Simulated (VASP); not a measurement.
# CdS (P3_221) in VASP: single point with PBE

Aim: the single point of CdS with PBE.

All numbers are computed with VASP 6.6.1; they aren't measurements. Logs are shortened: lines on timing, memory, paths and dates and some standing lists are left out, and cuts for length are marked.

## Step 1: The cell of the first run

The structure is trigonal, space group P3_221 (No. 154). Conventional cell: a = 4.086 Å, b = 4.086 Å, c = 9.581 Å, α = 90.00°, β = 90.00°, γ = 120.00°. Within 3.4 Å of Cd (site symmetry 2) lie 4 S at 2.58 to 2.61 Å. S (site symmetry 2) has 4 Cd at 2.58 to 2.61 Å within 3.4 Å.

## Step 2: Single point, PBE

The input, INCAR:

```
PREC = Accurate
ENCUT = 520
EDIFF = 1E-6
ISMEAR = 0
SIGMA = 0.02
LREAL = False
LASPH = True
NELM = 100
ALGO = Normal
ISIF = 2
LWAVE = False
LCHARG = False
GGA = PE
NBANDS = 36
```

The input, KPOINTS:

```
Automatic mesh
0
Gamma
  12 12 4
```

The input, POSCAR:

```
CdS
1.0
    4.0856311824      0.0000000000      0.0000000000
   -2.0428155912      3.5382603944      0.0000000000
    0.0000000000      0.0000000000      9.5811895584
Cd S
3 3
Direct
    0.4806140812      0.0000000000      0.6666666667
    0.5193859188      0.5193859188      0.0000000000
    0.0000000000      0.4806140812      0.3333333333
    0.4913203624      0.0000000000      0.1666666667
    0.5086796376      0.5086796376      0.5000000000
    0.0000000000      0.4913203624      0.8333333333
```

Potentials or basis: VASP PAW PBE potentials, release 64 (Cd, S).

The run is started by

```console
$ cat potpaw_PBE.64/Cd/POTCAR potpaw_PBE.64/S/POTCAR > POTCAR
$ mpirun -np 1 vasp_std > vasp.out
```

OUTCAR:

```text
PREC = Accurate
   ENCUT = 520
   EDIFF = 1E-6
   ISMEAR = 0
   LREAL = False
   LASPH = True
   NELM = 100
   ISIF = 2
   GGA = PE

 ion  position               nearest neighbor table
   1  0.481  0.000  0.667-   6 2.58   5 2.58   6 2.61   5 2.61
   2  0.519  0.519  0.000-   4 2.58   6 2.58   4 2.61   6 2.61
   3  0.000  0.481  0.333-   4 2.58   5 2.58   4 2.61   5 2.61
   4  0.491  0.000  0.167-   3 2.58   2 2.58   3 2.61   2 2.61
   5  0.509  0.509  0.500-   1 2.58   3 2.58   1 2.61   3 2.61
   6  0.000  0.491  0.833-   1 2.58   2 2.58   1 2.61   2 2.61

  LATTYP: Found a hexagonal cell.
 ALAT       =     4.0856311824
 C/A-ratio  =     2.3450940946

  Lattice vectors:

 A1 = (   4.0856311824,   0.0000000000,   0.0000000000)
 A2 = (  -2.0428155912,   3.5382603944,   0.0000000000)
 A3 = (   0.0000000000,   0.0000000000,   9.5811895584)

Analysis of symmetry for initial positions (statically):
=====================================================================
 Subroutine PRICEL returns:
 Original cell was already a primitive cell.

 Routine SETGRP: Setting up the symmetry group for a
 hexagonal supercell.

 Subroutine GETGRP returns: Found  6 space group operations
 (whereof  2 operations were pure point group operations)
 out of a pool of 24 trial point group operations.

The static configuration has the point symmetry C_2 .
 The point group associated with its full space group is D_3 .

Analysis of symmetry for dynamics (positions and initial velocities):
=====================================================================
 Subroutine PRICEL returns:
 Original cell was already a primitive cell.

 Routine SETGRP: Setting up the symmetry group for a
 hexagonal supercell.

 Subroutine GETGRP returns: Found  6 space group operations
 (whereof  2 operations were pure point group operations)
 out of a pool of 24 trial point group operations.

The dynamic configuration has the point symmetry C_2 .
 The point group associated with its full space group is D_3 .

 Subroutine INISYM returns: Found  6 space group operations
 (whereof  2 operations are pure point group operations),
 and found     1 'primitive' translations

----------------------------------------------------------------------------------------

                                     Primitive cell

  volume of cell :     138.5059

  direct lattice vectors                    reciprocal lattice vectors
[... 97 lines left out ...]
   EDIFFG = 0.1E-04   stopping-criterion for IOM
   NSW    =      0    number of steps for IOM
   IBRION =     -1    ionic relax: 0-MD 1-quasi-New 2-CG
   NFREE  =      0    steps in history (QN), initial steepest desc. (CG)
   ISIF   =      2    stress and relaxation
   ISYM   =      2    0-nonsym 1-usesym 2-fastsym
   POTIM  = 0.5000    time-step for ionic-motion
   TEBEG  =    0.0;   TEEND  =   0.0 temperature during run
   PSTRESS=    0.0 pullay stress
   NELECT =      54.0000    total number of electrons
   NUPDOWN=      -1.0000    fix difference up-down
   EMIN   =  10.00;   EMAX   =-10.00  energy-range for DOS
   EFERMI =   0.00;   METHOD = LEGACY
   ISMEAR =     0;   SIGMA  =   0.02  broadening in eV -4-tet -1-fermi 0-gaus
   EFERMI_NEDOS =   21; number of points for ismear=-14 and -15
   IALGO  =     38    algorithm
   IMIX   =      4    mixing-type and parameters
     AMIX     =   0.40;   BMIX     =  1.00
     AMIX_MAG =   1.60;   BMIX_MAG =  1.00
  volume/ion in A,a.u.               =      23.08       155.78
  Fermi-wavevector in a.u.,A,eV,Ry     =   1.195960  2.260037 19.460687  1.430320
  Thomas-Fermi vector in A             =   2.331912
   LORBIT       =      0    0 simple, 1 ext, 2 COOP (PROOUT), +10 PAW based schemes
   GGA     = PE    functional components
   LHFCALC =     F    Hartree Fock is set to
   AEXX    =    0.0000 exact exchange contribution
   IVDW    =     0    specifies the selected vdW correction
   LEPSILON=     F    determine dielectric tensor
   LRPA    =     F    only Hartree local field effects (RPA)
 non-spin polarized calculation
 Gauss-broadening in eV      SIGMA  =   0.02
  energy-cutoff  :      520.00
  volume of cell :      138.51
 maximum number of plane-waves:      3762
   NGX = 15   NGY = 15   NGZ = 35

 number of electron      54.0000027 magnetization

 Free energy of the ion-electron system (eV)
  ---------------------------------------------------
  ext. energy  EPLUGINS =         0.00000000
  ---------------------------------------------------
  free energy    TOTEN  =       -17.75691948 eV

  energy without entropy =      -17.75691948  energy(sigma->0) =      -17.75691948

 E-fermi :   2.1418     XC(G=0):  -9.7013

 val. band max:        2.0232323000   @ k =   0.0000   0.0000   0.5000
 cond. band min:       2.5264707059   @ k =   0.0000   0.0000   0.0000
 fundamental gap:      0.5032384059
 Fermi energy:         2.1417703899

 k-point     1 :       0.0000    0.0000    0.0000
  band No.  band energies     occupation
      1     -10.5668      2.00000
      2      -9.9531      2.00000
      3      -9.9531      2.00000
      4      -5.9695      2.00000
      5      -5.9695      2.00000
      6      -5.7804      2.00000
[... 925 lines left out ...]
     35       9.3566      0.00000
     36       9.8372      0.00000

 [... further k-points ...]

------------------------ aborting loop because EDIFF is reached ----------------------------------------

  FORCE on cell =-STRESS in cart. coord.  units (eV):
  Direction    XX          YY          ZZ          XY          YZ          ZX
  --------------------------------------------------------------------------------------
  -------------------------------------------------------------------------------------
  Total        0.2473037      0.2473037      0.3229848     -0.0000000      0.0000000      0.0000000
  in kB        2.8607027      2.8607027      3.7361496     -0.0000000      0.0000000      0.0000000
  external PRESSURE =       3.1525183 kB  Pullay stress =       0.0000000 kB

 VOLUME and BASIS-vectors are now :
 -----------------------------------------------------------------------------
  energy-cutoff  :      520.00
  volume of cell :      138.51
      direct lattice vectors                 reciprocal lattice vectors
     4.085631182  0.000000000  0.000000000     0.244760223  0.141312381  0.000000000
    -2.042815591  3.538260394  0.000000000     0.000000000  0.282624761  0.000000000
     0.000000000  0.000000000  9.581189558     0.000000000  0.000000000  0.104371174

 POSITION                                       TOTAL-FORCE (eV/Angst)
 -----------------------------------------------------------------------------------
      1.96361      0.00000      6.38746         0.000205     -0.000000      0.000000
      1.06101      1.83772      0.00000        -0.000103     -0.000178     -0.000000
     -0.98181      1.70054      3.19373        -0.000103      0.000178     -0.000000
      2.00735      0.00000      1.59686        -0.002132      0.000000     -0.000000
      1.03914      1.79984      4.79059         0.001066      0.001846     -0.000000
     -1.00368      1.73842      7.98432         0.001066     -0.001846     -0.000000
 -----------------------------------------------------------------------------------
    total drift:                                0.000000      0.000001     -0.000000

  FREE ENERGIE OF THE ION-ELECTRON SYSTEM (eV)
  ---------------------------------------------------
  free  energy   TOTEN  =       -17.7569194756 eV

  energy  without entropy=      -17.7569194756  energy(sigma->0) =      -17.75691948
```

Run time: 6.6 min. Hardware: 1 thread of Oxide Virtual Turin-like, shared host; peak memory 0.37 GiB.

What came out:

| Quantity | Value |
| --- | --- |
| Free energy | -17.7569 eV |
| Pressure | 0.3 GPa |
| Band gap on the k mesh | 0.50 eV (least direct gap 0.87 eV) |

Forces on the atoms (eV/Å):
```
Cd   0.000  0.000  0.000
Cd   0.000  0.000  0.000
Cd   0.000  0.000  0.000
S   -0.002  0.000  0.000
S    0.001  0.002  0.000
S    0.001 -0.002  0.000
```

Stress tensor (GPa, compression positive):
```
0.29 0.00 0.00
0.00 0.29 0.00
0.00 0.00 0.37
```

Caveat: semilocal functionals underestimate gaps, and a narrow one can read as zero.
